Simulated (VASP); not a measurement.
# Cr (Pm-3m) in VASP: notebook, part 2 of 2

VASP 6.6.1. Earlier steps stand in the parts before.

## 3. Electric field gradients, PBE, collinear spin, ferromagnetic start (13.08 Å³/atom)

This run uses another cell than the first one, of 13.08 Å³/atom.

The input, INCAR:

```
SYSTEM = Cr
  ALGO = Normal
  EDIFF = 1E-8
  ENCUT = 520
  GGA = PE
  ISIF = 2
  ISMEAR = -1
  ISPIN = 2
  LASPH = .TRUE.
  LCHARG = .FALSE.
  LEFG = .TRUE.
  LMAXMIX = 4
  LORBIT = 11
  LREAL = .FALSE.
  LWAVE = .FALSE.
  MAGMOM = 3
  NBANDS = 16
  NELM = 150
  PREC = Accurate
  SIGMA = 0.05
```

The input, KPOINTS:

```
k-points
0
G
  16 16 16
  0 0 0
```

The input, POSCAR:

```
Cr
1.0
    2.3561756692      0.0000000000      0.0000000000
    0.0000000000      2.3561756692      0.0000000000
    0.0000000000      0.0000000000      2.3561756692
Cr
1
Direct
    0.0000000000      0.0000000000      0.0000000000
```

Potentials or basis: VASP PAW PBE potentials, release 64 (Cr_pv).

Command:

```bash
$ cat potpaw_PBE.64/Cr_pv/POTCAR > POTCAR
$ mpirun -np 1 vasp_std > vasp.out
```

OUTCAR:

```text
SYSTEM = Cr
   EDIFF = 1E-8
   ENCUT = 520
   GGA = PE
   ISIF = 2
   ISMEAR = -1
   ISPIN = 2
   LASPH = .TRUE.
   LORBIT = 11
   LREAL = .FALSE.
   NELM = 150
   PREC = Accurate

 ion  position               nearest neighbor table
   1  0.000  0.000  0.000-

  LATTYP: Found a simple cubic cell.
 ALAT       =     2.3561756692

  Lattice vectors:

 A1 = (   2.3561756692,   0.0000000000,   0.0000000000)
 A2 = (   0.0000000000,   2.3561756692,   0.0000000000)
 A3 = (   0.0000000000,   0.0000000000,   2.3561756692)

Analysis of symmetry for initial positions (statically):
=====================================================================
 Subroutine PRICEL returns:
 Original cell was already a primitive cell.

 Routine SETGRP: Setting up the symmetry group for a
 simple cubic supercell.

 Subroutine GETGRP returns: Found 48 space group operations
 (whereof 48 operations were pure point group operations)
 out of a pool of 48 trial point group operations.

The static configuration has the point symmetry O_h .

Analysis of symmetry for dynamics (positions and initial velocities):
=====================================================================
 Subroutine PRICEL returns:
 Original cell was already a primitive cell.

 Routine SETGRP: Setting up the symmetry group for a
 simple cubic supercell.

 Subroutine GETGRP returns: Found 48 space group operations
 (whereof 48 operations were pure point group operations)
 out of a pool of 48 trial point group operations.

[... 633 lines left out ...]
      1     -33.1761      1.00000
      2     -33.1761      1.00000
      3     -33.1761      1.00000
      4       2.1111      1.00000
      5       6.2942      1.00000
      6       6.2942      1.00000
[... 435 lines left out ...]
      5       7.4397      1.00000
      6       7.5747      1.00000
[... 8 lines left out ...]
     15      37.5778      0.00000
     16      38.3023      0.00000

 [... further k-points ...]

------------------------ aborting loop because EDIFF is reached ----------------------------------------

  FORCE on cell =-STRESS in cart. coord.  units (eV):
  Direction    XX          YY          ZZ          XY          YZ          ZX
  --------------------------------------------------------------------------------------
  -------------------------------------------------------------------------------------
  Total       -0.3129153     -0.3129153     -0.3129153      0.0000000     -0.0000000      0.0000000
  in kB      -38.3278481    -38.3278481    -38.3278481      0.0000000     -0.0000000      0.0000000
  external PRESSURE =     -38.3278481 kB  Pullay stress =       0.0000000 kB

 VOLUME and BASIS-vectors are now :
 -----------------------------------------------------------------------------
  energy-cutoff  :      520.00
  volume of cell :       13.08
      direct lattice vectors                 reciprocal lattice vectors
     2.356175669  0.000000000  0.000000000     0.424416572  0.000000000  0.000000000
     0.000000000  2.356175669  0.000000000     0.000000000  0.424416572  0.000000000
     0.000000000  0.000000000  2.356175669     0.000000000  0.000000000  0.424416572

 POSITION                                       TOTAL-FORCE (eV/Angst)
 -----------------------------------------------------------------------------------
      0.00000      0.00000      0.00000         0.000000      0.000000      0.000000
 -----------------------------------------------------------------------------------
    total drift:                               -0.000000      0.000000      0.000000

  FREE ENERGIE OF THE ION-ELECTRON SYSTEM (eV)
  ---------------------------------------------------
  free  energy   TOTEN  =        -8.5037871005 eV

  energy  without entropy=       -8.4924343867  energy(sigma->0) =       -8.49811074

 Electric field gradients (V/A^2)
---------------------------------------------------------------------
 ion       V_xx      V_yy      V_zz      V_xy      V_xz      V_yz
---------------------------------------------------------------------
   1       0.000    -0.000     0.000     0.000     0.000     0.000
---------------------------------------------------------------------

 Electric field gradients after diagonalization (V/A^2)
 (convention: |V_zz| > |V_xx| > |V_yy|)
----------------------------------------------------------------------
 ion       V_xx      V_yy      V_zz     asymmetry (V_yy - V_xx)/ V_zz
----------------------------------------------------------------------
   1       0.000    -0.000     0.000      -0.658
----------------------------------------------------------------------

           NMR quadrupolar parameters

 Cq : quadrupolar parameter    Cq=e*Q*V_zz/h
 eta: asymmetry parameters     (V_yy - V_xx)/ V_zz
 Q  : nuclear electric quadrupole moment in mb (millibarn)
----------------------------------------------------------------------
 ion       Cq(MHz)       eta       Q (mb)
----------------------------------------------------------------------
   1       0.000      -0.658       1.000
----------------------------------------------------------------------

 total charge

# of ion       s       p       d       tot
------------------------------------------
    1        0.438   6.289   4.316  11.042

 magnetization (x)

# of ion       s       p       d       tot
------------------------------------------
    1       -0.000   0.000  -0.000  -0.000
```

OSZICAR:

```text
N       E                     dE             d eps       ncg     rms          rms(c)
DAV:   1     0.851082654054E+02    0.85108E+02   -0.62732E+03 10800   0.839E+02
DAV:   2    -0.678805189848E+01   -0.91896E+02   -0.87051E+02 11352   0.244E+02
DAV:   3    -0.840928644109E+01   -0.16212E+01   -0.16166E+01 11832   0.362E+01
DAV:   4    -0.841596889726E+01   -0.66825E-02   -0.66823E-02 11784   0.231E+00
DAV:   5    -0.841602735935E+01   -0.58462E-04   -0.58462E-04 12136   0.194E-01    0.144E+01
DAV:   6    -0.841879588800E+01   -0.27685E-02   -0.19356E+00 11376   0.192E+01    0.338E+00
DAV:   7    -0.849261162181E+01   -0.73816E-01   -0.98433E-02 11000   0.275E+00    0.235E+00
DAV:   8    -0.850376631298E+01   -0.11155E-01   -0.49139E-03 11888   0.905E-01    0.922E-01
DAV:   9    -0.850308697710E+01    0.67934E-03   -0.42013E-03 11440   0.657E-01    0.291E-01
DAV:  10    -0.850371183141E+01   -0.62485E-03   -0.51222E-04 11144   0.277E-01    0.871E-02
DAV:  11    -0.850377606030E+01   -0.64229E-04   -0.44971E-05 11912   0.628E-02    0.335E-02
DAV:  12    -0.850378852397E+01   -0.12464E-04   -0.13494E-05 10984   0.248E-02    0.806E-03
DAV:  13    -0.850378748557E+01    0.10384E-05   -0.88835E-07 11704   0.909E-03    0.307E-03
DAV:  14    -0.850378716942E+01    0.31615E-06   -0.16731E-07 11264   0.426E-03    0.998E-04
DAV:  15    -0.850378709587E+01    0.73547E-07   -0.22664E-08 10912   0.131E-03    0.218E-04
DAV:  16    -0.850378710047E+01   -0.45904E-08   -0.15728E-09  5664   0.326E-04
   1 F= -.85037871E+01 E0= -.84981107E+01  d E =-.113527E-01  mag=     0.0000
```

stdout:

```text
POSCAR found type information on POSCAR Cr
 POSCAR found :  1 types and       1 ions
 scaLAPACK will be used
 LDA part: xc-table for (Slater+PW92), standard interpolation
 POSCAR, INCAR and KPOINTS ok, starting setup
 FFT: planning ... GRIDC
 FFT: planning ... GRID_SOFT
 FFT: planning ... GRID
 WAVECAR not read
 entering main loop
ion   1
```

Run time: 89 s. Hardware: 1 thread of Intel Xeon 8259CL, shared host; peak memory 0.16 GiB.

What came out:

| Item | Value |
| --- | --- |
| Free energy | -8.5038 eV |
| Pressure | -3.8 GPa |
| Band gap on the k mesh | zero (filled and empty bands overlap) |
| Net moment | 0.00 μB per cell |
| Largest electric field gradient by atom | under 0.05 V/Å² on every atom |
| Valence electrons inside the program's atomic spheres | Cr 11.04 |

Levels at points of the mesh, in eV from the Fermi level:
Spin up:
| k point | band 2 | band 3 | band 4 | band 5 | band 6 | band 7 | band 8 | band 9 | band 10 | band 11 |
| --- | --- | --- | --- | --- | --- | --- | --- | --- | --- | --- |
| (0.00, 0.00, 0.00) | -42.54 | -42.54 | -7.26 | -3.07 | -3.07 | 2.40 | 2.40 | 2.40 | 7.51 | 19.34 |
| (0.50, 0.00, 0.00) | -42.46 | -42.46 | -3.05 | -2.33 | -0.68 | 0.51 | 0.51 | 2.57 | 7.07 | 7.53 |
| (0.50, 0.50, 0.00) | -43.37 | -42.38 | -4.38 | -1.64 | 0.92 | 0.92 | 3.62 | 6.07 | 6.07 | 7.51 |
| (0.50, 0.50, 0.50) | -43.24 | -43.24 | -2.81 | -2.81 | -2.81 | 3.73 | 3.73 | 7.51 | 11.14 | 13.77 |
Spin down:
```
           k point  band 3  band 4  band 5  band 6  band 7  band 8  band 9  band 10
(0.00, 0.00, 0.00)  -42.54   -7.26   -3.07   -3.07    2.40    2.40    2.40     7.51
(0.50, 0.00, 0.00)  -42.46   -3.05   -2.33   -0.68    0.51    0.51    2.57     7.07
(0.50, 0.50, 0.00)  -42.38   -4.38   -1.64    0.92    0.92    3.62    6.07     6.07
(0.50, 0.50, 0.50)  -43.24   -2.81   -2.81   -2.81    3.73    3.73    7.51    11.14
```

Caveat: the cell stands under tension; the moments typed at the start vanished in this run.

## 4. Electric field gradients, PBE, collinear spin, ferromagnetic start (13.59 Å³/atom)

This run uses another cell than the first one, of 13.59 Å³/atom.

The input, INCAR:

```
SYSTEM = Cr
PREC = Accurate ; ENCUT = 520
EDIFF = 1E-8 ; ISMEAR = -1
SIGMA = 0.05 ; LREAL = .FALSE.
LASPH = .TRUE. ; NELM = 150
ALGO = Normal ; ISIF = 2
LWAVE = .FALSE. ; LCHARG = .FALSE.
ISPIN = 2 ; MAGMOM = 3
LORBIT = 11 ; LMAXMIX = 4
GGA = PE ; LEFG = .TRUE.
NBANDS = 16
```

The input, KPOINTS:

```
Automatic mesh
0
G
  16 16 16
  0 0 0
```

The input, POSCAR:

```
Cr
1.0
    2.3865812895      0.0000000000      0.0000000000
    0.0000000000      2.3865812895      0.0000000000
    0.0000000000      0.0000000000      2.3865812895
Cr
1
Direct
    0.0000000000      0.0000000000      0.0000000000
```

Potentials or basis: VASP PAW PBE potentials, release 64 (Cr_pv).

Command:

```bash
$ cat potpaw_PBE.64/Cr_pv/POTCAR > POTCAR
$ mpirun -np 1 vasp_std > vasp.out
```

OUTCAR:

```text
SYSTEM = Cr
   PREC = Accurate
   ENCUT = 520
   EDIFF = 1E-8
   ISMEAR = -1
   LREAL = .FALSE.
   LASPH = .TRUE.
   NELM = 150
   ISIF = 2
   ISPIN = 2
   LORBIT = 11
   GGA = PE

 ion  position               nearest neighbor table
   1  0.000  0.000  0.000-

  LATTYP: Found a simple cubic cell.
 ALAT       =     2.3865812895

  Lattice vectors:

 A1 = (   2.3865812895,   0.0000000000,   0.0000000000)
 A2 = (   0.0000000000,   2.3865812895,   0.0000000000)
 A3 = (   0.0000000000,   0.0000000000,   2.3865812895)

Analysis of symmetry for initial positions (statically):
=====================================================================
 Subroutine PRICEL returns:
 Original cell was already a primitive cell.

 Routine SETGRP: Setting up the symmetry group for a
 simple cubic supercell.

 Subroutine GETGRP returns: Found 48 space group operations
 (whereof 48 operations were pure point group operations)
 out of a pool of 48 trial point group operations.

The static configuration has the point symmetry O_h .

Analysis of symmetry for dynamics (positions and initial velocities):
=====================================================================
 Subroutine PRICEL returns:
 Original cell was already a primitive cell.

 Routine SETGRP: Setting up the symmetry group for a
 simple cubic supercell.

 Subroutine GETGRP returns: Found 48 space group operations
 (whereof 48 operations were pure point group operations)
 out of a pool of 48 trial point group operations.

The dynamic configuration has the point symmetry O_h .

Analysis of structural, dynamic, and magnetic symmetry:
=====================================================================
 Subroutine PRICEL returns:
 Original cell was already a primitive cell.

 Routine SETGRP: Setting up the symmetry group for a
 simple cubic supercell.

 Subroutine GETGRP returns: Found 48 space group operations
 (whereof 48 operations were pure point group operations)
 out of a pool of 48 trial point group operations.

The overall configuration has the point symmetry O_h .

 Subroutine INISYM returns: Found 48 space group operations
 (whereof 48 operations are pure point group operations),
 and found     1 'primitive' translations

----------------------------------------------------------------------------------------

                                     Primitive cell

  volume of cell :      13.5934

  direct lattice vectors                    reciprocal lattice vectors
     2.386581290  0.000000000  0.000000000     0.419009402  0.000000000  0.000000000
     0.000000000  2.386581290  0.000000000     0.000000000  0.419009402  0.000000000
     0.000000000  0.000000000  2.386581290     0.000000000  0.000000000  0.419009402

  length of vectors
     2.386581290  2.386581290  2.386581290     0.419009402  0.419009402  0.419009402

  position of ions in fractional coordinates (direct lattice)
     0.000000000  0.000000000  0.000000000

  ion indices of the primitive-cell ions
   primitive index   ion index
                 1           1
[... 93 lines left out ...]
  volume/ion in A,a.u.               =      13.59        91.73
  Fermi-wavevector in a.u.,A,eV,Ry     =   1.570456  2.967731 33.556471  2.466331
  Thomas-Fermi vector in A             =   2.672186
   LORBIT       =     11    0 simple, 1 ext, 2 COOP (PROOUT), +10 PAW based schemes
   GGA     = PE    functional components
   LHFCALC =     F    Hartree Fock is set to
   AEXX    =    0.0000 exact exchange contribution
   IVDW    =     0    specifies the selected vdW correction
   LEPSILON=     F    determine dielectric tensor
   LRPA    =     F    only Hartree local field effects (RPA)
 spin polarized calculation
  energy-cutoff  :      520.00
  volume of cell :       13.59
 maximum number of plane-waves:       384
 NGX is ok and might be reduce to    18
   NGX =  9   NGY =  9   NGZ =  9

 number of electron      12.0000022 magnetization       0.0004520

 number of electron      12.0000022 magnetization      -0.0000079

 Free energy of the ion-electron system (eV)
  ---------------------------------------------------
  ext. energy  EPLUGINS =         0.00000000
  ---------------------------------------------------
  free energy    TOTEN  =        -8.48137998 eV

  energy without entropy =       -8.46968471  energy(sigma->0) =       -8.47553235

 E-fermi :   8.8872     XC(G=0): -12.6269

 val. band max:        8.8779197001   @ k =   0.4375   0.2500   0.2500
 cond. band min:       8.9178605562   @ k =   0.5000   0.4375   0.1250
 fundamental gap:      0.0399408561
 Fermi energy:         8.8872103246

 spin component 1

 k-point     1 :       0.0000    0.0000    0.0000
  band No.  band energies     occupation
      1     -33.7078      1.00000
      2     -33.7078      1.00000
      3     -33.7078      1.00000
      4       1.7701      1.00000
      5       5.9588      1.00000
      6       5.9588      1.00000
[... 435 lines left out ...]
      5       7.0342      1.00000
      6       7.1681      1.00000
[... 8 lines left out ...]
     15      36.3385      0.00000
     16      37.1411      0.00000

 [... further k-points ...]

 spin component 2

 k-point     1 :       0.0000    0.0000    0.0000
  band No.  band energies     occupation
      1     -33.7078      1.00000
      2     -33.7078      1.00000
      3     -33.7078      1.00000
      4       1.7700      1.00000
      5       5.9588      1.00000
      6       5.9588      1.00000
[... 435 lines left out ...]
      5       7.0341      1.00000
      6       7.1681      1.00000
[... 8 lines left out ...]
     15      36.3385      0.00000
     16      37.1411      0.00000

 [... further k-points ...]

------------------------ aborting loop because EDIFF is reached ----------------------------------------

  FORCE on cell =-STRESS in cart. coord.  units (eV):
  Direction    XX          YY          ZZ          XY          YZ          ZX
  --------------------------------------------------------------------------------------
  -------------------------------------------------------------------------------------
  Total       -0.8551315     -0.8551315     -0.8551315      0.0000000      0.0000000      0.0000000
  in kB     -100.7893817   -100.7893817   -100.7893817      0.0000000      0.0000000      0.0000000
  external PRESSURE =    -100.7893817 kB  Pullay stress =       0.0000000 kB

 VOLUME and BASIS-vectors are now :
 -----------------------------------------------------------------------------
  energy-cutoff  :      520.00
  volume of cell :       13.59
      direct lattice vectors                 reciprocal lattice vectors
     2.386581290  0.000000000  0.000000000     0.419009402  0.000000000  0.000000000
     0.000000000  2.386581290  0.000000000     0.000000000  0.419009402  0.000000000
     0.000000000  0.000000000  2.386581290     0.000000000  0.000000000  0.419009402

 POSITION                                       TOTAL-FORCE (eV/Angst)
 -----------------------------------------------------------------------------------
      0.00000      0.00000      0.00000         0.000000      0.000000      0.000000
 -----------------------------------------------------------------------------------
    total drift:                               -0.000000      0.000000      0.000000

  FREE ENERGIE OF THE ION-ELECTRON SYSTEM (eV)
  ---------------------------------------------------
  free  energy   TOTEN  =        -8.4813799836 eV

  energy  without entropy=       -8.4696847149  energy(sigma->0) =       -8.47553235

 Electric field gradients (V/A^2)
---------------------------------------------------------------------
 ion       V_xx      V_yy      V_zz      V_xy      V_xz      V_yz
---------------------------------------------------------------------
   1      -0.000    -0.000     0.000    -0.000    -0.000     0.000
---------------------------------------------------------------------

 Electric field gradients after diagonalization (V/A^2)
 (convention: |V_zz| > |V_xx| > |V_yy|)
----------------------------------------------------------------------
 ion       V_xx      V_yy      V_zz     asymmetry (V_yy - V_xx)/ V_zz
----------------------------------------------------------------------
   1      -0.000    -0.000     0.000       0.218
----------------------------------------------------------------------

           NMR quadrupolar parameters

 Cq : quadrupolar parameter    Cq=e*Q*V_zz/h
 eta: asymmetry parameters     (V_yy - V_xx)/ V_zz
 Q  : nuclear electric quadrupole moment in mb (millibarn)
----------------------------------------------------------------------
 ion       Cq(MHz)       eta       Q (mb)
----------------------------------------------------------------------
   1       0.000       0.218       1.000
----------------------------------------------------------------------

 total charge

# of ion       s       p       d       tot
------------------------------------------
    1        0.427   6.272   4.273  10.973

 magnetization (x)

# of ion       s       p       d       tot
------------------------------------------
    1        0.000  -0.000  -0.000  -0.000
```

Run time: 83 s. Hardware: 1 thread of Intel Xeon 8259CL, shared host; peak memory 0.17 GiB.

What came out:

```yaml
Free_energy: -8.4814 eV
Pressure: -10.1 GPa
Band_gap_on_the_k_mesh: zero (filled and empty bands overlap)
Net_moment: 0.00 μB per cell
Largest_electric_field_gradient_by_atom: under 0.05 V/Å² on every atom
Valence_electrons_inside_the_program's_atomic_spheres: Cr 10.97
```

Levels at points of the mesh, in eV from the Fermi level:
Spin up:
```
           k point  band 2  band 3  band 4  band 5  band 6  band 7  band 8  band 9  band 10  band 11
(0.00, 0.00, 0.00)  -42.60  -42.60   -7.12   -2.93   -2.93    2.27    2.27    2.27     7.48    18.86
(0.50, 0.00, 0.00)  -42.52  -42.52   -2.99   -2.23   -0.67    0.49    0.49    2.43     6.72     7.49
(0.50, 0.50, 0.00)  -43.33  -42.45   -4.15   -1.59    0.87    0.87    3.43    5.84     5.84     7.48
(0.50, 0.50, 0.50)  -43.22  -43.22   -2.66   -2.66   -2.66    3.53    3.53    7.48    11.09    13.23
```
Spin down:
```
           k point  band 3  band 4  band 5  band 6  band 7  band 8  band 9  band 10
(0.00, 0.00, 0.00)  -42.60   -7.12   -2.93   -2.93    2.27    2.27    2.27     7.48
(0.50, 0.00, 0.00)  -42.52   -2.99   -2.23   -0.67    0.49    0.49    2.43     6.72
(0.50, 0.50, 0.00)  -42.45   -4.15   -1.59    0.87    0.87    3.43    5.84     5.84
(0.50, 0.50, 0.50)  -43.22   -2.66   -2.66   -2.66    3.53    3.53    7.48    11.09
```

Caveat: the cell stands under tension; the moments typed at the start vanished in this run.

The gap in the log of VASP goes by the Fermi energy; the results here count the filled bands.